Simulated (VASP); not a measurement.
# ZnS (P6_3mc) in VASP: further runs

Runs on ZnS. Level: r2SCAN. Tasks: relaxation of cell and atoms.

Everything below comes from runs of VASP 6.6.1. Logs are shortened: lines on timing, memory, paths and dates and some standing lists are left out, and cuts for length are marked.

## 1. The cell of the first run

Symmetry: P6_3mc, No. 186, hexagonal system. Conventional cell: a = 3.811 Å, b = 3.811 Å, c = 6.234 Å, α = 90.00°, β = 90.00°, γ = 120.00°. Zn (site symmetry 3m) has 4 S at 2.31 to 2.40 Å within 3.1 Å. Within 3.1 Å of S (site symmetry 3m) lie 4 Zn at 2.31 to 2.40 Å.

## 2. Relaxation of cell and atoms, r2SCAN, target pressure 20 GPa, at which the enthalpy is minimised

POSCAR reads:

```
ZnS
1.0
    3.8110000000      0.0000000000      0.0000000000
   -1.9055000000      3.3004230000      0.0000000000
    0.0000000000      0.0000000000      6.2340000000
Zn S
2 2
Direct
    0.3333333333      0.6666666667      0.0000000000
    0.6666666667      0.3333333333      0.5000000000
    0.3333333333      0.6666666667      0.3850000000
    0.6666666667      0.3333333333      0.8850000000
```

INCAR.step1 reads:

```
SYSTEM = ZnS
PREC = Accurate ; ENCUT = 600
ISMEAR = 0 ; SIGMA = 0.01
LREAL = .False. ; LASPH = .True.
NELM = 80 ; GGA = PE
ALGO = Normal ; EDIFF = 1E-4
LWAVE = .True. ; LCHARG = .False.
```

INCAR.step2 reads:

```
SYSTEM = ZnS
PREC = Accurate ; ENCUT = 600
EDIFF = 1E-6 ; ISMEAR = 0
SIGMA = 0.01 ; LREAL = .False.
LASPH = .True. ; NELM = 80
ALGO = Normal ; ISIF = 3
LWAVE = .False. ; LCHARG = .False.
METAGGA = R2SCAN ; LMIXTAU = .True.
IBRION = 2 ; NSW = 80
EDIFFG = -0.03 ; PSTRESS = 200.0
ISTART = 1
```

KPOINTS reads:

```
Automatic mesh
0
Gamma
  6 6 4
  0 0 0
```

Potentials or basis: VASP PAW PBE potentials, release 64 (Zn, S).

Launch:

```sh
$ cat potpaw_PBE.64/Zn/POTCAR potpaw_PBE.64/S/POTCAR > POTCAR
$ cp INCAR.step1 INCAR
$ mpirun -np 1 vasp_std > vasp.out
$ cp INCAR.step2 INCAR
$ mpirun -np 1 vasp_std > vasp.out
```

OUTCAR:

```text
SYSTEM = ZnS
   PREC = Accurate
   ENCUT = 600
   EDIFF = 1E-6
   ISMEAR = 0
   LREAL = .False.
   LASPH = .True.
   NELM = 80
   ISIF = 3
   METAGGA = R2SCAN
   IBRION = 2
   NSW = 80
   EDIFFG = -0.03
   PSTRESS = 200.0
   ISTART = 1

 ion  position               nearest neighbor table
   1  0.333  0.667  0.000-   4 2.31   4 2.31   4 2.31   3 2.40
   2  0.667  0.333  0.500-   3 2.31   3 2.31   3 2.31   4 2.40
   3  0.333  0.667  0.385-   2 2.31   2 2.31   2 2.31   1 2.40
   4  0.667  0.333  0.885-   1 2.31   1 2.31   1 2.31   2 2.40

  LATTYP: Found a hexagonal cell.
 ALAT       =     3.8110000000
 C/A-ratio  =     1.6357911309

  Lattice vectors:

 A1 = (   3.8110000000,   0.0000000000,   0.0000000000)
 A2 = (  -1.9055000000,   3.3004230000,   0.0000000000)
 A3 = (   0.0000000000,   0.0000000000,   6.2340000000)

Analysis of symmetry for initial positions (statically):
=====================================================================
 Subroutine PRICEL returns:
 Original cell was already a primitive cell.

 Routine SETGRP: Setting up the symmetry group for a
 hexagonal supercell.

 Subroutine GETGRP returns: Found 12 space group operations
 (whereof  6 operations were pure point group operations)
 out of a pool of 24 trial point group operations.

The static configuration has the point symmetry C_3v.
 The point group associated with its full space group is C_6v.

Analysis of symmetry for dynamics (positions and initial velocities):
=====================================================================
 Subroutine PRICEL returns:
 Original cell was already a primitive cell.

 Routine SETGRP: Setting up the symmetry group for a
 hexagonal supercell.

 Subroutine GETGRP returns: Found 12 space group operations
 (whereof  6 operations were pure point group operations)
 out of a pool of 24 trial point group operations.

The dynamic configuration has the point symmetry C_3v.
 The point group associated with its full space group is C_6v.

 Subroutine INISYM returns: Found 12 space group operations
 (whereof  6 operations are pure point group operations),
 and found     1 'primitive' translations

----------------------------------------------------------------------------------------

                                     Primitive cell

  volume of cell :      78.4107

  direct lattice vectors                    reciprocal lattice vectors
     3.811000000  0.000000000  0.000000000     0.262398321  0.151495733  0.000000000
    -1.905500000  3.300423000  0.000000000     0.000000000  0.302991465  0.000000000
[... 99 lines left out ...]
   EFERMI =   0.00;   METHOD = LEGACY
   ISMEAR =     0;   SIGMA  =   0.01  broadening in eV -4-tet -1-fermi 0-gaus
   EFERMI_NEDOS =   21; number of points for ismear=-14 and -15
   IALGO  =     38    algorithm
   IMIX   =      4    mixing-type and parameters
     AMIX     =   0.40;   BMIX     =  1.00
     AMIX_MAG =   1.60;   BMIX_MAG =  1.00
  volume/ion in A,a.u.               =      19.60       132.29
  Fermi-wavevector in a.u.,A,eV,Ry     =   1.262943  2.386617 21.701646  1.595026
  Thomas-Fermi vector in A             =   2.396326
   LORBIT       =      0    0 simple, 1 ext, 2 COOP (PROOUT), +10 PAW based schemes
   METAGGA = R2SCAN    functional components
   LHFCALC =     F    Hartree Fock is set to
   AEXX    =    0.0000 exact exchange contribution
   IVDW    =     0    specifies the selected vdW correction
   LEPSILON=     F    determine dielectric tensor
   LRPA    =     F    only Hartree local field effects (RPA)
 conjugate gradient relaxation of ions
 non-spin polarized calculation
 Gauss-broadening in eV      SIGMA  =   0.01
  energy-cutoff  :      600.00
  volume of cell :       78.41
 maximum number of plane-waves:      2647
   NGX = 15   NGY = 15   NGZ = 25

--------------------------------------- Ionic step        1  -------------------------------------------

 number of electron      36.0000045 magnetization

 Free energy of the ion-electron system (eV)
  ---------------------------------------------------
  ext. energy  EPLUGINS =         0.00000000
  ---------------------------------------------------
  free energy    TOTEN  =       -37.70127630 eV

  energy without entropy =      -37.70127630  energy(sigma->0) =      -37.70127630

------------------------ aborting loop because EDIFF is reached ----------------------------------------

  FORCE on cell =-STRESS in cart. coord.  units (eV):
  Direction    XX          YY          ZZ          XY          YZ          ZX
  --------------------------------------------------------------------------------------
  -------------------------------------------------------------------------------------
  Total        0.3845020      0.3845021     -0.5589281      0.0000000      0.0000000      0.0000000
  in kB        7.8565860      7.8565869    -11.4206591      0.0000000      0.0000000      0.0000000
  external PRESSURE =    -198.5691621 kB  Pullay stress =     200.0000000 kB
[... 27 lines left out ...]
--------------------------------------- Ionic step        2  -------------------------------------------

 number of electron      35.9999999 magnetization

 E-fermi :   6.4411     XC(G=0): -12.3599

 val. band max:        6.3244681315   @ k =   0.0000   0.0000   0.0000
 cond. band min:       9.4510259123   @ k =   0.3333   0.3333   0.0000
 fundamental gap:      3.1265577808
 Fermi energy:         6.4410726256

 k-point     1 :       0.0000    0.0000    0.0000
  band No.  band energies     occupation
      1     -10.9426      2.00000
      2      -9.0510      2.00000
      3      -2.6066      2.00000
      4      -2.6065      2.00000
      5      -2.5670      2.00000
      6      -2.4651      2.00000
[... 589 lines left out ...]
  energy  without entropy=      -37.0936401751  energy(sigma->0) =      -37.09364018

  enthalpy is  TOTEN    =       -28.8165527298 eV   P V=        8.2770874453

[... ionic steps 4 to 10 ...]

--------------------------------------- Ionic step       11  -------------------------------------------

 number of electron      36.0000006 magnetization

------------------------ aborting loop because EDIFF is reached ----------------------------------------
[... 75 lines left out ...]
--------------------------------------- Ionic step       13  -------------------------------------------

 number of electron      36.0000006 magnetization

 Free energy of the ion-electron system (eV)
  ---------------------------------------------------
  ext. energy  EPLUGINS =         0.00000000
  ---------------------------------------------------
  free energy    TOTEN  =       -37.05650659 eV

  energy without entropy =      -37.05650659  energy(sigma->0) =      -37.05650659

 E-fermi :   3.8718     XC(G=0): -11.2338

 val. band max:        3.7833518974   @ k =   0.0000   0.0000   0.0000
 cond. band min:       7.4042207735   @ k =   0.0000   0.0000   0.0000
 fundamental gap:      3.6208688761
 Fermi energy:         3.8717886423

 k-point     1 :       0.0000    0.0000    0.0000
  band No.  band energies     occupation
      1     -11.4404      2.00000
      2     -10.1304      2.00000
      3      -3.7044      2.00000
      4      -3.6529      2.00000
      5      -3.6528      2.00000
      6      -3.5250      2.00000
[... 549 lines left out ...]
  energy  without entropy=      -37.0565065941  energy(sigma->0) =      -37.05650659

  enthalpy is  TOTEN    =       -28.8422829245 eV   P V=        8.2142236696

 reached required accuracy - stopping structural energy minimisation
```

OUTCAR.step1:

```text
SYSTEM = ZnS
   PREC = Accurate
   ENCUT = 600
   ISMEAR = 0
   LREAL = .False.
   LASPH = .True.
   NELM = 80
[... 749 lines left out ...]
      1.90550      1.10014      3.11700        -0.000000     -0.000000      0.323563
     -0.00000      2.20028      2.40009        -0.000000      0.000000     -0.323563
      1.90550      1.10014      5.51709         0.000000     -0.000000     -0.323563
 -----------------------------------------------------------------------------------
    total drift:                               -0.000000     -0.000000      0.001149

  FREE ENERGIE OF THE ION-ELECTRON SYSTEM (eV)
  ---------------------------------------------------
  free  energy   TOTEN  =       -13.6509013402 eV

  energy  without entropy=      -13.6509013402  energy(sigma->0) =      -13.65090134
```

Run time: 29 min. Hardware: 1 thread of Intel Xeon 6975P-C (Granite Rapids), shared host; peak memory 0.23 GiB.

Results:

```
Free energy                                                : -37.0565 eV
Relaxed volume                                             : 16.45 Å³/atom
Relaxed cell                                               : a = 3.580 Å, b = 3.580 Å, c = 5.928 Å, α = 90.00°, β = 90.00°, γ = 120.00°
Space group after relaxing (to 0.1 Å)                      : P6_3mc (No. 186)
Energy change on relaxing (the run minimises the enthalpy) : +161.2 meV/atom
Ionic steps                                                : 13
Pressure after relaxing                                    : 20.1 GPa
Band gap on the k mesh                                     : 3.62 eV
```

Step by step:
```csv
step,energy change (eV),largest force (eV/Å),pressure (GPa),volume (Å³)
1,0.0000,0.3188,0.14,78.41
2,3.6143,0.2590,66.73,53.94
3,0.6076,0.4267,19.05,66.31
4,0.6559,0.4272,20.05,65.91
5,0.6853,0.4271,20.61,65.67
6,0.6881,0.1611,20.77,65.59
7,0.6782,0.0902,20.65,65.62
8,0.6097,0.0631,19.35,66.14
9,0.5845,0.0517,18.88,66.34
10,0.5956,0.0523,19.13,66.23
11,0.6177,0.0570,19.56,66.03
12,0.6281,0.0613,19.75,65.94
13,0.6448,0.0001,20.09,65.80
```

Final structure:
```cif
data_structure
_symmetry_space_group_name_H-M 'P 1'
_symmetry_Int_Tables_number 1
_cell_length_a 3.5802
_cell_length_b 3.5802
_cell_length_c 5.9279
_cell_angle_alpha 90.000
_cell_angle_beta 90.000
_cell_angle_gamma 120.000
_cell_volume 65.80
loop_
_atom_site_label
_atom_site_type_symbol
_atom_site_fract_x
_atom_site_fract_y
_atom_site_fract_z
_atom_site_occupancy
Zn1 Zn 0.33333 0.66667 0.00692 1
Zn2 Zn 0.66667 0.33333 0.50692 1
S1 S 0.33333 0.66667 0.37808 1
S2 S 0.66667 0.33333 0.87808 1
```

Caveat: the cell is relaxed towards a set pressure, so the run minimises the enthalpy, not the energy; the volume moved by over 15 % at a fixed basis, so the end points are rough; the PAW data sets were made with another functional, which shifts forces and pressure a little. r2SCAN opens gaps a little over a GGA but as a rule still falls short of measured ones.

## 3. Relaxation of cell and atoms, r2SCAN, target pressure 30 GPa, at which the enthalpy is minimised

POSCAR is that of step 2.

INCAR.step1 reads:

```
  PREC = Accurate
  ENCUT = 600
  ISMEAR = 0
  SIGMA = 0.01
  LREAL = F
  LASPH = T
  NELM = 100
  GGA = PE
  ALGO = Normal
  EDIFF = 1E-4
  LWAVE = T
  LCHARG = F
```

INCAR.step2 reads:

```
  PREC = Accurate
  ENCUT = 600
  EDIFF = 1E-7
  ISMEAR = 0
  SIGMA = 0.01
  LREAL = F
  LASPH = T
  NELM = 100
  ALGO = Normal
  ISIF = 3
  LWAVE = F
  LCHARG = F
  METAGGA = R2SCAN
  LMIXTAU = T
  IBRION = 2
  NSW = 80
  EDIFFG = -0.03
  PSTRESS = 300.0
  ISTART = 1
```

KPOINTS reads:

```
Automatic mesh
0
Gamma
  6 6 4
```

Potentials or basis: VASP PAW PBE potentials, release 64 (Zn, S).

Launch:

```sh
$ cat potpaw_PBE.64/Zn/POTCAR potpaw_PBE.64/S/POTCAR > POTCAR
$ cp INCAR.step1 INCAR
$ mpirun -np 1 vasp_std > vasp.out
$ cp INCAR.step2 INCAR
$ mpirun -np 1 vasp_std > vasp.out
```

Wall time 37 min (1 thread of Intel Xeon 6975P-C (Granite Rapids), shared host); peak memory 0.25 GiB.

The run converged. Its results:

* Free energy: -36.5042 eV
* Relaxed volume: 15.56 Å³/atom
* Relaxed cell: a = 3.503 Å, b = 3.503 Å, c = 5.855 Å, α = 90.00°, β = 90.00°, γ = 120.00°
* Space group after relaxing (to 0.1 Å): P6_3mc (No. 186)
* Energy change on relaxing (the run minimises the enthalpy): +299.3 meV/atom
* Ionic steps: 15
* Pressure after relaxing: 29.9 GPa
* Largest force after relaxing: 0.009 eV/Å
* Band gap on the k mesh: 3.49 eV (least direct gap 3.85 eV)

Forces in eV/Å, atoms in the order of the input:
```
Zn   0.000  0.000 -0.009
Zn   0.000  0.000 -0.009
S    0.000  0.000  0.009
S    0.000  0.000  0.009
```

The path:
```csv
step,energy change (eV),largest force (eV/Å),pressure (GPa),volume (Å³)
1,0.0000,0.3187,0.14,78.41
2,10.4242,0.3807,163.07,43.83
3,0.9843,0.5314,26.00,63.65
4,1.1501,0.5389,28.88,62.67
5,1.2304,0.5421,30.24,62.23
6,1.2560,0.3792,30.66,62.10
7,1.2245,0.1109,30.32,62.16
8,1.1788,0.0857,29.61,62.38
9,1.0835,0.0078,28.03,62.87
10,1.0983,0.0051,28.26,62.78
11,1.1366,0.0007,28.88,62.55
12,1.2205,0.0115,30.14,62.10
13,1.1815,0.0062,29.57,62.31
14,1.1906,0.0079,29.74,62.26
15,1.1971,0.0092,29.86,62.22
```

Final structure:
```yaml
crystal:
  lattice:
    - [3.50313, 0.00000, 0.00000]
    - [-1.75157, 3.03380, 0.00000]
    - [0.00000, 0.00000, 5.85468]
  atoms:
    - { symbol: Zn, position: [0.33333, 0.66667, 0.00835] }
    - { symbol: Zn, position: [0.66667, 0.33333, 0.50835] }
    - { symbol: S, position: [0.33333, 0.66667, 0.37665] }
    - { symbol: S, position: [0.66667, 0.33333, 0.87665] }
```

Levels at points of the mesh, in eV from the valence-band top:
```tsv
k point	band 15	band 16	band 17	band 18	band 19	band 20	band 21	band 22
(0.00, 0.00, 0.00)	-1.30	-0.26	0.00	0.00	3.85	4.17	6.55	6.55
(0.50, 0.00, 0.00)	-4.68	-3.27	-2.65	-1.29	3.73	4.99	5.21	6.97
(0.00, 0.00, 0.50)	-0.69	-0.69	-0.69	-0.69	4.77	4.77	7.07	7.07
(0.50, 0.00, 0.50)	-2.50	-2.50	-2.36	-2.36	3.74	3.74	5.32	5.32
```

Caveat: the cell is relaxed towards a set pressure, so the run minimises the enthalpy, not the energy; the volume moved by over 15 % at a fixed basis, so the end points are rough; the PAW data sets were made with another functional, which shifts forces and pressure a little. r2SCAN opens gaps a little over a GGA but as a rule still falls short of measured ones.

## 4. Relaxation of cell and atoms, r2SCAN, target pressure 40 GPa, at which the enthalpy is minimised

POSCAR is that of step 3.

INCAR.step1 reads:

```
PREC = Accurate ; ENCUT = 600
ISMEAR = 0 ; SIGMA = 0.01
LREAL = F ; LASPH = T
NELM = 100 ; GGA = PE
ALGO = Normal ; EDIFF = 1E-4
LWAVE = T ; LCHARG = F
```

INCAR.step2 reads:

```
PREC = Accurate ; ENCUT = 600
EDIFF = 1E-6 ; ISMEAR = 0
SIGMA = 0.01 ; LREAL = F
LASPH = T ; NELM = 100
ALGO = Normal ; ISIF = 3
LWAVE = F ; LCHARG = F
METAGGA = R2SCAN ; LMIXTAU = T
IBRION = 2 ; NSW = 80
EDIFFG = -0.03 ; PSTRESS = 400.0
ISTART = 1
```

KPOINTS reads:

```
regular mesh
0
Gamma
  6 6 4
```

Launch:

```sh
$ cat potpaw_PBE.64/Zn/POTCAR potpaw_PBE.64/S/POTCAR > POTCAR
$ cp INCAR.step1 INCAR
$ mpirun -np 1 vasp_std > vasp.out
$ cp INCAR.step2 INCAR
$ mpirun -np 1 vasp_std > vasp.out
```

It took 36 min on 1 thread of Intel Xeon 6975P-C (Granite Rapids), shared host; peak memory 0.25 GiB.

Results (log left out):

| Property | Result |
| --- | --- |
| Free energy | -35.8779 eV |
| Relaxed volume | 14.83 Å³/atom |
| Relaxed cell | a = 3.440 Å, b = 3.440 Å, c = 5.791 Å, α = 90.00°, β = 90.00°, γ = 120.00° |
| Space group after relaxing (to 0.1 Å) | P6_3mc (No. 186) |
| Energy change on relaxing (the run minimises the enthalpy) | +455.9 meV/atom |
| Ionic steps | 16 |
| Pressure after relaxing | 40.0 GPa |
| Band gap on the k mesh | 3.19 eV (least direct gap 4.03 eV) |

Stress tensor (GPa, compression positive):
```
39.99  0.00  0.00
 0.00 39.99  0.00
 0.00  0.00 39.91
```

The path:
```csv
step,energy change (eV),largest force (eV/Å),pressure (GPa),volume (Å³)
1,0.0000,0.3188,0.14,78.41
2,24.0607,0.5494,365.76,35.07
3,1.2527,0.6189,30.56,62.15
4,1.5819,0.6464,35.94,60.55
5,1.8589,0.6684,40.33,59.38
6,1.7737,0.6619,38.97,59.73
7,1.8397,0.6562,39.84,59.52
8,1.7711,0.1207,39.13,59.63
9,1.9038,0.1108,41.32,59.08
10,1.9231,0.1095,41.61,59.00
11,1.9107,0.1139,41.42,59.04
12,1.8772,0.1121,40.94,59.14
13,1.8277,0.0810,39.87,59.32
14,1.8364,0.0858,40.16,59.28
15,1.8165,0.0466,39.85,59.36
16,1.8234,0.0010,39.97,59.33
```

Final structure:
```
Zn S
1.0
     3.43954    0.00000    0.00000
    -1.71977    2.97873    0.00000
     0.00000    0.00000    5.79095
Zn S
2 2
Cartesian
  0.0000 1.9858 0.0545
  1.7198 0.9929 2.9500
  0.0000 1.9858 2.1750
  1.7198 0.9929 5.0705
```

Levels at points of the mesh, in eV from the valence-band top:
| k point | band 15 | band 16 | band 17 | band 18 | band 19 | band 20 | band 21 | band 22 |
| --- | --- | --- | --- | --- | --- | --- | --- | --- |
| (0.00, 0.00, 0.00) | -1.39 | -0.34 | 0.00 | 0.00 | 4.03 | 4.31 | 6.37 | 6.49 |
| (0.50, 0.00, 0.00) | -5.00 | -3.49 | -2.90 | -1.38 | 3.64 | 4.86 | 5.22 | 6.84 |
| (0.00, 0.00, 0.50) | -0.74 | -0.74 | -0.74 | -0.74 | 4.89 | 4.89 | 7.02 | 7.02 |
| (0.50, 0.00, 0.50) | -2.73 | -2.73 | -2.52 | -2.52 | 3.63 | 3.63 | 5.20 | 5.20 |

Caveat: the cell is relaxed towards a set pressure, so the run minimises the enthalpy, not the energy; the volume moved by over 15 % at a fixed basis, so the end points are rough; the PAW data sets were made with another functional, which shifts forces and pressure a little.

## 5. Overview

| cell | gap on the mesh (eV) | pressure (GPa) |
| --- | --- | --- |
| relaxed to 20 GPa | 3.62 | 20.1 |
| relaxed to 30 GPa | 3.49 | 29.9 |
| relaxed to 40 GPa | 3.19 | 40.0 |

Alike in all rows: task relaxation of cell and atoms; level r2SCAN; potentials or basis VASP PAW PBE potentials, release 64 (Zn, S); no spin polarisation; k mesh 6 × 6 × 4; cutoff (eV) 600; smearing gaussian 0.01 eV.

Caveats: the cell is relaxed towards a set pressure, so the run minimises the enthalpy, not the energy; the volume moved by over 15 % at a fixed basis, so the end points are rough; the PAW data sets were made with another functional, which shifts forces and pressure a little.

Absolute energies hang on the potentials; compare differences alone.
